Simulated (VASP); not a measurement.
# Si16B (a cell with a defect) in VASP: relaxation of the atoms with PBEsol

Aim: the relaxation of the atoms of Si16B (a cell with a defect) with PBEsol.

Everything below comes from runs of VASP 6.6.1. Logs are shortened: lines on timing, memory, paths and dates and some standing lists are left out, and cuts for length are marked.

## 1. The cell of the first run

The cell holds a defect, 17 atoms: a = 7.679 Å, b = 7.679 Å, c = 7.679 Å, α = 60.00°, β = 60.00°, γ = 60.00°.

## 2. Relaxation of the atoms, PBEsol, collinear spin

INCAR reads:

```
SYSTEM = Si16B
PREC = Accurate ; ENCUT = 520
EDIFF = 1E-7 ; ISMEAR = 0
SIGMA = 0.02 ; LREAL = Auto
LASPH = .True. ; NELM = 150
ALGO = Normal ; ISIF = 2
LWAVE = .False. ; LCHARG = .False.
ISPIN = 2 ; MAGMOM = 0 0 0 0 0 0 0 0 0 0 0 0 0 0 0 0 1
LORBIT = 11 ; GGA = PS
IBRION = 2 ; NSW = 80
EDIFFG = -0.03 ; KPAR = 2
```

KPOINTS reads:

```
regular mesh
0
Gamma
  2 2 2
  0 0 0
```

POSCAR reads:

```
Si16B
1.0
    0.0000000000      5.4300000000      5.4300000000
    5.4300000000      0.0000000000      5.4300000000
    5.4300000000      5.4300000000      0.0000000000
Si B
16 1
Direct
    0.0000000000      0.0000000000      0.0000000000
    0.1250000000      0.1250000000      0.1250000000
    0.0000000000      0.0000000000      0.5000000000
    0.1250000000      0.1250000000      0.6250000000
    0.0000000000      0.5000000000      0.0000000000
    0.1250000000      0.6250000000      0.1250000000
    0.0000000000      0.5000000000      0.5000000000
    0.1250000000      0.6250000000      0.6250000000
    0.5000000000      0.0000000000      0.0000000000
    0.6250000000      0.1250000000      0.1250000000
    0.5000000000      0.0000000000      0.5000000000
    0.6250000000      0.1250000000      0.6250000000
    0.5000000000      0.5000000000      0.0000000000
    0.6250000000      0.6250000000      0.1250000000
    0.5000000000      0.5000000000      0.5000000000
    0.6250000000      0.6250000000      0.6250000000
    0.7438885000      0.7608539600      0.7560513400
```

Potentials or basis: VASP PAW PBE potentials, release 64 (Si, B).

The run is started by

```sh
cat potpaw_PBE.64/Si/POTCAR potpaw_PBE.64/B/POTCAR > POTCAR
mpirun -np 4 vasp_std > vasp.out
```

OUTCAR:

```text
SYSTEM = Si16B
   PREC = Accurate
   ENCUT = 520
   EDIFF = 1E-7
   ISMEAR = 0
   LREAL = Auto
   LASPH = .True.
   NELM = 150
   ISIF = 2
   ISPIN = 2
   LORBIT = 11
   GGA = PS
   IBRION = 2
   NSW = 80
   EDIFFG = -0.03

 ion  position               nearest neighbor table
   1  0.000  0.000  0.000-   2 2.35   4 2.35   6 2.35  10 2.35
   2  0.125  0.125  0.125-   1 2.35   3 2.35   5 2.35   9 2.35
   3  0.000  0.000  0.500-   2 2.35   4 2.35   8 2.35  12 2.35
   4  0.125  0.125  0.625-   1 2.35   3 2.35   7 2.35  11 2.35
   5  0.000  0.500  0.000-   2 2.35   6 2.35   8 2.35  14 2.35
   6  0.125  0.625  0.125-   1 2.35   5 2.35   7 2.35  13 2.35
   7  0.000  0.500  0.500-   4 2.35   6 2.35   8 2.35  16 2.35
   8  0.125  0.625  0.625-   3 2.35   5 2.35   7 2.35  15 2.35  17 2.39
   9  0.500  0.000  0.000-   2 2.35  10 2.35  12 2.35  14 2.35  17 2.62
  10  0.625  0.125  0.125-   1 2.35   9 2.35  11 2.35  13 2.35
  11  0.500  0.000  0.500-   4 2.35  10 2.35  12 2.35  16 2.35
  12  0.625  0.125  0.625-  17 2.28   9 2.35  11 2.35  15 2.35   3 2.35
  13  0.500  0.500  0.000-   6 2.35  10 2.35  14 2.35  16 2.35
  14  0.625  0.625  0.125-  17 2.31   9 2.35  13 2.35  15 2.35   5 2.35
  15  0.500  0.500  0.500-   8 2.35  12 2.35  14 2.35  16 2.35
  16  0.625  0.625  0.625-   7 2.35  11 2.35  13 2.35  15 2.35  17 2.42
  17  0.744  0.761  0.756-  12 2.28  14 2.31   8 2.39  16 2.42   9 2.62

  LATTYP: Found a face centered cubic cell.
 ALAT       =    10.8600000000

  Lattice vectors:

 A1 = (   0.0000000000,   5.4300000000,   5.4300000000)
 A2 = (   5.4300000000,   0.0000000000,   5.4300000000)
 A3 = (   5.4300000000,   5.4300000000,   0.0000000000)

Analysis of symmetry for initial positions (statically):
=====================================================================
 Subroutine PRICEL returns:
 Original cell was already a primitive cell.

 Routine SETGRP: Setting up the symmetry group for a
 face centered cubic supercell.

 Subroutine GETGRP returns: Found  1 space group operations
 (whereof  1 operations were pure point group operations)
 out of a pool of 48 trial point group operations.

The static configuration has the point symmetry C_1 .

Analysis of symmetry for dynamics (positions and initial velocities):
=====================================================================
 Subroutine PRICEL returns:
 Original cell was already a primitive cell.

 Routine SETGRP: Setting up the symmetry group for a
 face centered cubic supercell.

 Subroutine GETGRP returns: Found  1 space group operations
 (whereof  1 operations were pure point group operations)
 out of a pool of 48 trial point group operations.

The dynamic configuration has the point symmetry C_1 .

Analysis of structural, dynamic, and magnetic symmetry:
=====================================================================
 Subroutine PRICEL returns:
 Original cell was already a primitive cell.

 Routine SETGRP: Setting up the symmetry group for a
 face centered cubic supercell.

 Subroutine GETGRP returns: Found  1 space group operations
 (whereof  1 operations were pure point group operations)
 out of a pool of 48 trial point group operations.

The overall configuration has the point symmetry C_1 .

 Subroutine INISYM returns: Found  1 space group operations
 (whereof  1 operations are pure point group operations),
 and found     1 'primitive' translations

----------------------------------------------------------------------------------------

                                     Primitive cell

  volume of cell :     320.2060

  direct lattice vectors                    reciprocal lattice vectors
     0.000000000  5.430000000  5.430000000    -0.092081031  0.092081031  0.092081031
     5.430000000  0.000000000  5.430000000     0.092081031 -0.092081031  0.092081031
     5.430000000  5.430000000  0.000000000     0.092081031  0.092081031 -0.092081031

  length of vectors
     7.679179644  7.679179644  7.679179644     0.159489025  0.159489025  0.159489025

  position of ions in fractional coordinates (direct lattice)
     0.000000000  0.000000000  0.000000000
     0.125000000  0.125000000  0.125000000
     0.000000000  0.000000000  0.500000000
     0.125000000  0.125000000  0.625000000
     0.000000000  0.500000000  0.000000000
     0.125000000  0.625000000  0.125000000
[... 9 lines left out ...]
     0.625000000  0.625000000  0.625000000
     0.743888500  0.760853960  0.756051340

  ion indices of the primitive-cell ions
[... 41 lines left out ...]
 ===========================================

 Found      8 irreducible k-points:

 Following reciprocal coordinates:
            Coordinates               Weight
  0.000000  0.000000  0.000000      1.000000
  0.500000  0.000000  0.000000      1.000000
  0.000000  0.500000  0.000000      1.000000
  0.000000  0.000000  0.500000      1.000000
  0.500000  0.500000  0.500000      1.000000
  0.500000  0.500000  0.000000      1.000000
  0.000000  0.500000  0.500000      1.000000
  0.500000  0.000000  0.500000      1.000000
   k-points           NKPTS =      8   k-points in BZ     NKDIM =      8   number of bands    NBANDS=     44
   number of dos      NEDOS =    301   number of ions     NIONS =     17
   total plane-waves  NPLWV = 216000
   dimension x,y,z NGX =    60 NGY =   60 NGZ =   60
   dimension x,y,z NGXF=   120 NGYF=  120 NGZF=  120
   ions per type =              16   1
   NGX,Y,Z   is equivalent  to a cutoff of  12.99, 12.99, 12.99 a.u.
   NGXF,Y,Z  is equivalent  to a cutoff of  25.98, 25.98, 25.98 a.u.
 SYSTEM =  Si16B
   PREC   = accura    normal or accurate (medium, high low for compatibility)
   ISTART =      0    job   : 0-new  1-cont  2-samecut
   ICHARG =      2    charge: 1-file 2-atom 10-const
   ISPIN  =      2    spin polarized calculation?
   LNONCOLLINEAR =      F non collinear calculations
   LSORBIT =      F    spin-orbit coupling
   LASPH  =      T    aspherical Exc in radial PAW
   ENCUT  =  520.0 eV  38.22 Ry    6.18 a.u.  14.28 14.28 14.28*2*pi/ulx,y,z
   NELM   =    150;   NELMIN=  2; NELMDL= -5     # of ELM steps
   EDIFF  = 0.1E-06   stopping-criterion for ELM
   LREAL  =      T    real-space projection
   EDIFFG = -.3E-01   stopping-criterion for IOM
   NSW    =     80    number of steps for IOM
   IBRION =      2    ionic relax: 0-MD 1-quasi-New 2-CG
   NFREE  =      1    steps in history (QN), initial steepest desc. (CG)
   ISIF   =      2    stress and relaxation
   ISYM   =      2    0-nonsym 1-usesym 2-fastsym
   POTIM  = 0.5000    time-step for ionic-motion
   TEBEG  =    0.0;   TEEND  =   0.0 temperature during run
   PSTRESS=    0.0 pullay stress
   NELECT =      67.0000    total number of electrons
   NUPDOWN=      -1.0000    fix difference up-down
   EMIN   =  10.00;   EMAX   =-10.00  energy-range for DOS
   EFERMI =   0.00;   METHOD = LEGACY
   ISMEAR =     0;   SIGMA  =   0.02  broadening in eV -4-tet -1-fermi 0-gaus
   EFERMI_NEDOS =   21; number of points for ismear=-14 and -15
   IALGO  =     38    algorithm
   IMIX   =      4    mixing-type and parameters
     AMIX     =   0.40;   BMIX     =  1.00
     AMIX_MAG =   1.60;   BMIX_MAG =  1.00
  volume/ion in A,a.u.               =      18.84       127.11
  Fermi-wavevector in a.u.,A,eV,Ry     =   0.971904  1.836632 12.852022  0.944597
  Thomas-Fermi vector in A             =   2.102159
   LORBIT       =     11    0 simple, 1 ext, 2 COOP (PROOUT), +10 PAW based schemes
   GGA     = PS    functional components
   LHFCALC =     F    Hartree Fock is set to
   AEXX    =    0.0000 exact exchange contribution
   IVDW    =     0    specifies the selected vdW correction
   LEPSILON=     F    determine dielectric tensor
   LRPA    =     F    only Hartree local field effects (RPA)
 conjugate gradient relaxation of ions
 spin polarized calculation
 Gauss-broadening in eV      SIGMA  =   0.02
  energy-cutoff  :      520.00
  volume of cell :      320.21
 maximum number of plane-waves:      8646
 NGX is ok and might be reduce to    60

--------------------------------------- Ionic step        1  -------------------------------------------

 number of electron      67.0000003 magnetization       0.1952190

 Free energy of the ion-electron system (eV)
  ---------------------------------------------------
  ext. energy  EPLUGINS =         0.00000000
  ---------------------------------------------------
  free energy    TOTEN  =       -94.20691863 eV

  energy without entropy =      -94.20553052  energy(sigma->0) =      -94.20622458

------------------------ aborting loop because EDIFF is reached ----------------------------------------

  FORCE on cell =-STRESS in cart. coord.  units (eV):
  Direction    XX          YY          ZZ          XY          YZ          ZX
  --------------------------------------------------------------------------------------
  -------------------------------------------------------------------------------------
  Total        2.1794441      2.0622599      2.0751814      0.0949229     -0.0234085      0.1763089
  in kB       10.9050293     10.3186885     10.3833423      0.4749547     -0.1171262      0.8821759
  external PRESSURE =      10.5356867 kB  Pullay stress =       0.0000000 kB
[... 411 lines left out ...]
 number of electron      67.0000001 magnetization      -0.0000000

 number of electron      67.0000001 magnetization       0.0000000

 Free energy of the ion-electron system (eV)
  ---------------------------------------------------
  ext. energy  EPLUGINS =         0.00000000
  ---------------------------------------------------
  free energy    TOTEN  =       -94.28947588 eV

  energy without entropy =      -94.28947588  energy(sigma->0) =      -94.28947588

 E-fermi :   6.2499     XC(G=0):  -9.7077

 val. band max:        6.1675562051   @ k =   0.5000   0.5000   0.5000
 cond. band min:       6.3322754214   @ k =   0.0000   0.0000   0.0000
 fundamental gap:      0.1647192163
 Fermi energy:         6.2498837305

 spin component 1

 k-point     1 :       0.0000    0.0000    0.0000
  band No.  band energies     occupation
      1      -6.3468      1.00000
      2      -3.9505      1.00000
      3      -3.8892      1.00000
      4      -3.8619      1.00000
      5      -3.8280      1.00000
      6      -2.5004      1.00000
[... 365 lines left out ...]
     43       9.5600      0.00000
     44       9.9162      0.00000
 Fermi energy:         6.2498837305

 spin component 2

 k-point     1 :       0.0000    0.0000    0.0000
  band No.  band energies     occupation
      1      -6.3468      1.00000
      2      -3.9505      1.00000
      3      -3.8892      1.00000
      4      -3.8619      1.00000
      5      -3.8280      1.00000
      6      -2.5004      1.00000
[... 409 lines left out ...]
  FREE ENERGIE OF THE ION-ELECTRON SYSTEM (eV)
  ---------------------------------------------------
  free  energy   TOTEN  =       -94.2894758830 eV

  energy  without entropy=      -94.2894758829  energy(sigma->0) =      -94.28947588

 reached required accuracy - stopping structural energy minimisation

 total charge

# of ion       s       p       d       tot
------------------------------------------
    1        0.742   0.953   0.000   1.695
    2        0.744   0.951   0.000   1.695
    3        0.758   0.927   0.000   1.686
    4        0.742   0.954   0.000   1.696
    5        0.758   0.929   0.000   1.687
    6        0.742   0.954   0.000   1.696
[... 9 lines left out ...]
   16        0.740   0.942   0.000   1.682
   17        0.816   0.763   0.000   1.578
--------------------------------------------------
tot         12.816  15.759   0.000  28.576

 magnetization (x)

# of ion       s       p       d       tot
------------------------------------------
    1       -0.000   0.000   0.000  -0.000
    2       -0.000  -0.000   0.000  -0.000
    3        0.000   0.000   0.000   0.000
    4       -0.000  -0.000   0.000  -0.000
    5       -0.000  -0.000   0.000  -0.000
    6        0.000   0.000   0.000   0.000
[... 9 lines left out ...]
   16        0.000  -0.000   0.000   0.000
   17        0.000   0.000   0.000   0.000
--------------------------------------------------
tot          0.000   0.000   0.000   0.000
```

Run time: 8.4 min. Hardware: 4 MPI ranks of Intel Xeon Platinum 8488C (Sapphire Rapids), shared host; peak memory 0.45 GiB.

Results:

| Item | Value |
| --- | --- |
| Free energy | -94.2895 eV |
| Energy gained by relaxing | 4.9 meV/atom |
| Ionic steps | 9 |
| Pressure after relaxing | 1.3 GPa |
| Largest force after relaxing | 0.029 eV/Å |
| Net moment | 0.00 μB per cell |
| Valence electrons inside the program's atomic spheres | Si 1.70, 1.69, 1.68, 1.67 (each value once); B 1.58 |

Forces on the atoms (eV/Å):
```
Si  -0.009  0.000 -0.001
Si   0.001  0.008  0.006
Si   0.002 -0.016 -0.010
Si  -0.012 -0.007  0.006
Si  -0.002 -0.008 -0.013
Si  -0.012  0.008 -0.008
Si  -0.003  0.000 -0.001
Si   0.017 -0.003 -0.004
Si  -0.023 -0.008 -0.001
Si   0.002 -0.007 -0.009
Si   0.004  0.000  0.010
Si   0.014 -0.002  0.013
Si   0.001  0.007 -0.001
Si   0.010  0.011  0.001
Si   0.012 -0.003  0.003
Si   0.020  0.015  0.015
B   -0.023  0.004 -0.006
```

Step by step:
| step | energy change (eV) | largest force (eV/Å) | pressure (GPa) |
| --- | --- | --- | --- |
| 1 | 0.0000 | 0.6459 | 1.05 |
| 2 | -0.0580 | 0.3191 | 1.22 |
| 3 | -0.0749 | 0.1783 | 1.35 |
| 4 | -0.0750 | 0.1787 | 1.36 |
| 5 | -0.0812 | 0.0723 | 1.36 |
| 6 | -0.0814 | 0.0601 | 1.36 |
| 7 | -0.0821 | 0.0313 | 1.35 |
| 8 | -0.0822 | 0.0353 | 1.35 |
| 9 | -0.0826 | 0.0294 | 1.34 |

Final structure:
```
CELL_PARAMETERS angstrom
0.00000 5.43000 5.43000
5.43000 0.00000 5.43000
5.43000 5.43000 0.00000
ATOMIC_POSITIONS crystal
Si 0.00025 0.99945 0.99967
Si 0.12519 0.12526 0.12522
Si 0.00277 0.00190 0.49773
Si 0.12537 0.12592 0.62359
Si 0.00278 0.49765 0.00201
Si 0.12548 0.62339 0.12595
Si 0.00182 0.49779 0.49784
Si 0.11513 0.62794 0.62810
Si 0.49806 0.00198 0.00207
Si 0.62410 0.12544 0.12537
Si 0.49769 0.00154 0.49768
Si 0.62748 0.11804 0.62644
Si 0.49769 0.49764 0.00160
Si 0.62790 0.62671 0.11701
Si 0.49858 0.50221 0.50108
Si 0.62849 0.62810 0.62820
B 0.74511 0.75991 0.75647
```

Caveat: the k points lie up to 0.50 Å⁻¹ apart; the PAW data sets were made with another functional, which shifts forces and pressure a little.
